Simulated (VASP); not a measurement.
HfTa, 2 atoms in the cell. Symmetry: Cmmm, No. 65, orthorhombic system. Conventional cell: a = 3.425 Å, b = 4.799 Å, c = 4.848 Å, α = 90.00°, β = 90.00°, γ = 90.00°. Within 3.9 Å of Hf (site symmetry mmm) lie 6 Hf at 2.95 to 3.43 Å and 8 Ta at 2.97 to 3.41 Å. Within 3.9 Å of Ta (site symmetry mmm) lie 6 Ta at 2.95 to 3.43 Å and 8 Hf at 2.97 to 3.41 Å. 

- Program: VASP 6.6.1
- Task: single point
- Functional: PBE
- Potentials or basis: VASP PAW PBE potentials, release 64 (Hf_pv, Ta_pv)
- Cutoff: 400 eV
- k mesh: 8 × 8 × 5
- Occupations: fermi-dirac, width 0.1 eV
- Spin: no spin polarisation
- Dipole correction: no
- k mesh for the DOS: 12 × 12 × 8
- Occupations for the DOS: tetrahedron
- Further INCAR settings: ALGO = Normal; EDIFF = 1e-06; NBANDS = 18

Potentials or basis: VASP PAW PBE potentials, release 64 (Hf_pv, Ta_pv).

Launch:

```sh
$ cat potpaw_PBE.64/Hf_pv/POTCAR potpaw_PBE.64/Ta_pv/POTCAR > POTCAR
$ cp INCAR.step1 INCAR
$ cp KPOINTS.step1 KPOINTS
$ mpirun -np 1 vasp_std > vasp.out
$ cp INCAR.step2 INCAR
$ cp KPOINTS.step2 KPOINTS
$ mpirun -np 1 vasp_std > vasp.out
```

Hardware: 1 thread of AMD EPYC 9R45 96-Core Processor (Zen 5) (shared host).

Problem. Estimate the wall time of this run.

Solution. It took 31 s on 1 thread of AMD EPYC 9R45 96-Core Processor (Zen 5), on a shared host, peak memory 0.19 GiB. Counts: k points 215.
